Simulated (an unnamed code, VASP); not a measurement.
## Zn2Ga2O3: VASP beside the unnamed code

```
Zn Ga O
1.0
     4.38375    0.00000    0.00000
     0.00000    4.38375    0.00000
     0.00000    0.00000    5.99735
Zn Ga O
2 2 3
Direct
  0.50000 0.00000 0.19033
  0.00000 0.50000 0.19033
  0.50000 0.00000 0.59949
  0.00000 0.50000 0.59949
  0.50000 0.00000 0.88737
  0.00000 0.50000 0.88737
  0.50000 0.50000 0.26890
```

Alike in both runs: functional PBE; k mesh 3 × 3 × 2; occupations gaussian, width 0.15 eV; no spin polarisation.

The unnamed code relaxed the structure, and its values are those at the end. VASP's run is a single point on that final structure, the one shown.

```csv
,VASP,unnamed code
version,VASP 6.6.1,unnamed code
potentials or method,"VASP PAW PBE potentials, release 64 (Zn, Ga_d, O)","scalar-relativistic, plane waves, PAW"
plane-wave cutoff (eV),600,420
valence electrons in the cell,68,68
```

|  | VASP | unnamed code | unnamed code less VASP |
| --- | --- | --- | --- |
| gap on the k mesh at the Fermi level (eV) | none | none | - |
| pressure (GPa) | 0.5 | 0.4 | -0.15 |
| rms of the force components (eV/Å) | 0.058 | 0.013 | -0.0455 |

A gap of «none» marks a metal or a gap that the smearing closes. The functional is the same, so the differences come from potentials, cutoffs and numerics.

The k mesh is coarse, so the values compare programs but aren't converged.

Run times:

- unnamed code: 27 s of wall time on 1 thread of an Intel Xeon at 2.7 GHz, started by `dft run input.yaml --threads 1 --pin off --max-ram 2560MiB --backend cpu --events-out ev --progress --plain --runs-dir out`.

Each run was timed once on a host shared with other jobs, which can slow it. The unnamed code's time covers its whole relaxation, of 7 steps. The unnamed code was a development build.
